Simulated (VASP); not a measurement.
A run of VASP 6.6.1:

Contents of INCAR:

```
  ALGO = Normal
  EDIFF = 1E-6
  ENCUT = 600
  GGA = CA
  GGA_COMPAT = F
  ISIF = 2
  ISMEAR = 0
  LASPH = T
  LCHARG = F
  LREAL = F
  LWAVE = F
  NBANDS = 39
  NELM = 120
  PREC = Accurate
  SIGMA = 0.05
```

KPOINTS

```
k-points
0
Gamma
  5 5 5
```

Contents of POSCAR:

```
Fe3N
1.0
    4.7160018200      0.0000000000      0.0000000000
   -2.3580009100      4.0841773800      0.0000000000
    0.0000000000      0.0000000000      4.3940000000
Fe N
6 2
Direct
    0.0000000000      0.6665500000      0.0000000000
    0.3334500000      0.3334500000      0.0000000000
    0.6665500000      0.0000000000      0.0000000000
    0.3334500000      0.0000000000      0.5000000000
    0.6665500000      0.6665500000      0.5000000000
    0.0000000000      0.3334500000      0.5000000000
    0.3333333300      0.6666666700      0.2500000000
    0.6666666700      0.3333333300      0.7500000000
```

Potentials or basis: VASP PAW LDA potentials, release 64 (Fe, N).

Command:

```bash
$ cat potpaw_LDA.64/Fe/POTCAR potpaw_LDA.64/N/POTCAR > POTCAR
$ mpirun -np 1 vasp_std > vasp.out
```

Hardware: 1 thread of Intel Xeon 8259CL, on a shared host.

Task: How long does it take, and how much memory?

Result: Run time: 110 s on 1 thread of Intel Xeon 8259CL, on a shared host, peak memory 0.21 GiB. Counts: scf iterations 15, k points 15.
